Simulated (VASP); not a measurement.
Crystal: HfZrSe3.

```
CELL_PARAMETERS angstrom
3.33935 1.92797 3.21550
-3.33935 1.92797 3.21550
0.00000 -3.85595 3.21550
ATOMIC_POSITIONS crystal
Zr 0.00000 0.00000 0.00000
Hf 0.50000 0.50000 0.50000
Se 0.50000 0.50000 0.00000
Se 0.00000 0.50000 0.50000
Se 0.50000 0.00000 0.50000
```

The cell was generated, and may not be a known phase.

- Program: VASP 6.6.1
- Task: relaxation of cell and atoms
- Functional: PBE
- Potentials or basis: VASP PAW PBE potentials, release 64 (Zr_sv, Hf_pv, Se)
- Cutoff: 500 eV
- k mesh: 3 × 3 × 3
- Occupations: gaussian, width 0.15 eV
- Spin: no spin polarisation

At the start: pressure 3.9 GPa; volume 24.84 Å³/atom.

Problem. Where does the relaxation end?

Solution. Over 9 steps the energy falls by 32.4 meV/atom and the volume is 26.09 Å³/atom (+5.0 %); space group R-3m (No. 166, to 0.1 Å) before and after.

Step by step:
| step | energy change (eV) | largest force (eV/Å) | pressure (GPa) | volume (Å³) |
| --- | --- | --- | --- | --- |
| 1 | 0.0000 | 0.0000 | 3.86 | 124.21 |
| 2 | -0.0341 | 0.0000 | -2.62 | 135.28 |
| 3 | -0.0727 | 0.0000 | -0.15 | 130.43 |
| 4 | -0.0946 | 0.0000 | -0.40 | 131.02 |
| 5 | -0.1330 | 0.0000 | -1.06 | 132.54 |
| 6 | -0.1328 | 0.0000 | -2.19 | 134.86 |
| 7 | -0.1427 | 0.0000 | -1.54 | 133.57 |
| 8 | -0.1591 | 0.0000 | -0.51 | 131.62 |
| 9 | -0.1620 | 0.0000 | 0.13 | 130.47 |

Final structure:
```xyz
5
Lattice="3.5619 2.0565 2.9685 -3.5619 2.0565 2.9685 0.0000 -4.1130 2.9685" Properties=species:S:1:pos:R:3 pbc="T T T"
Zr    0.0000    0.0000    0.0000
Hf    0.0000    0.0000    4.4528
Se    0.0000    2.0565    2.9685
Se   -1.7810   -1.0282    2.9685
Se    1.7810   -1.0282    2.9685
```

Caveat: the k points lie up to 0.41 Å⁻¹ apart in the final cell; the highest band is partly filled, so the run has too few bands.

Cost: the PBE cell relaxation behind this (5 atoms in its input) took 7.1 min of wall time on one MPI rank of Intel Xeon 8481C. Launch command: `mpirun -np 1 vasp_std > vasp.out`. The host was shared, so the time is rough.
